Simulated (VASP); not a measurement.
Input of a VASP 6.6.1 run:

The input INCAR:

```
SYSTEM = Y
  PREC = Accurate
  ENCUT = 520
  EDIFF = 1E-7
  ISMEAR = -1
  SIGMA = 0.08
  LREAL = .False.
  LASPH = .True.
  NELM = 100
  ALGO = Normal
  ISIF = 2
  LWAVE = .False.
  LCHARG = .False.
  GGA = PE
  NBANDS = 30
```

KPOINTS

```
regular mesh
0
Gamma
  10 10 3
  0 0 0
```

Contents of POSCAR:

```
Y
1.0
    2.8702305473      0.0000000000      0.0000000000
   -1.4351152737      2.4856925687      0.0000000000
    0.0000000000      0.0000000000      9.1237463633
Y
4
Direct
    0.0000000000      0.0000000000      0.0000000000
    0.0000000000      0.0000000000      0.5000000000
    0.3333333333      0.6666666667      0.2500000000
    0.6666666667      0.3333333333      0.7500000000
```

Potentials or basis: VASP PAW PBE potentials, release 64 (Y_sv).

Command:

```bash
$ cat potpaw_PBE.64/Y_sv/POTCAR > POTCAR
$ mpirun -np 1 vasp_std > vasp.out
```

Problem. Estimate the pressure.

Solution. 76.7 GPa.

Problem. Estimate the band gap on the k mesh.

Solution. Zero (bands 22 and 23 overlap by 2.17 eV).

Stress tensor (GPa, compression positive):
```
76.67  0.00  0.00
 0.00 76.67  0.00
 0.00  0.00 76.87
```

Caveat: the cell stands under pressure.

Run time: the PBE single point behind this (4 atoms in its input) took 79 s of wall time on one MPI rank of AMD EPYC 9755. The host was shared with other jobs.
